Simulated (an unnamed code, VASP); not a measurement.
LiCl: VASP beside the unnamed code

```
Li Cl
1.0
     8.24795    0.00000    0.00000
     0.00000    8.24795    0.00000
     0.00000    0.00000    3.93899
Li Cl
8 8
Cartesian
  5.7019 5.1344 0.0000
  7.2375 6.6700 1.9695
  2.5461 3.1136 0.0000
  1.0104 1.5779 1.9695
  5.1344 2.5461 1.9695
  6.6700 1.0104 0.0000
  3.1136 5.7019 1.9695
  1.5779 7.2375 0.0000
  1.0104 6.6700 1.9695
  2.5461 5.1344 0.0000
  7.2375 1.5779 1.9695
  5.7019 3.1136 0.0000
  1.5779 1.0104 0.0000
  3.1136 2.5461 1.9695
  6.6700 7.2375 0.0000
  5.1344 5.7019 1.9695
```

Alike in both runs: task relaxation of cell and atoms; functional PBE; k mesh 2 × 2 × 4; occupations gaussian, width 0.1 eV; no spin polarisation.

|  | VASP | unnamed code |
| --- | --- | --- |
| version | VASP 6.6.1 | unnamed code |
| potentials or method | VASP PAW PBE potentials, release 64 (Li_sv, Cl), cutoff 600 eV | scalar-relativistic, plane waves, PAW |
| valence electrons in the cell | 80 | 80 |

|  | VASP | unnamed code | unnamed code less VASP |
| --- | --- | --- | --- |
| gap on the k mesh at the Fermi level, each at its own relaxed structure (eV) | 5.53 | 5.44 | -0.093 |
| relaxed volume (Å³/atom) | 22.25 | 22.48 | +0.227 |
| relaxed length of the cell vector where the two differ most in proportion (Å) | 5.040 | 5.160 | +0.1193 |

Noted on VASP's run: the cutoff is under 1.25 times that of the potentials, so the pressure is a little rough; the volume moved by over 15 %.

Run times:

- unnamed code: 150 s of wall time on 1 thread of an Intel Xeon at 2.7 GHz, started by `dft run input.yaml --threads 1 --pin off --max-ram 2560MiB --backend cpu --events-out ev --progress --plain --runs-dir out`.

Each run was timed once on a shared host, so it is rough. The unnamed code's time covers its whole relaxation, of 11 steps. The unnamed code was a development build.
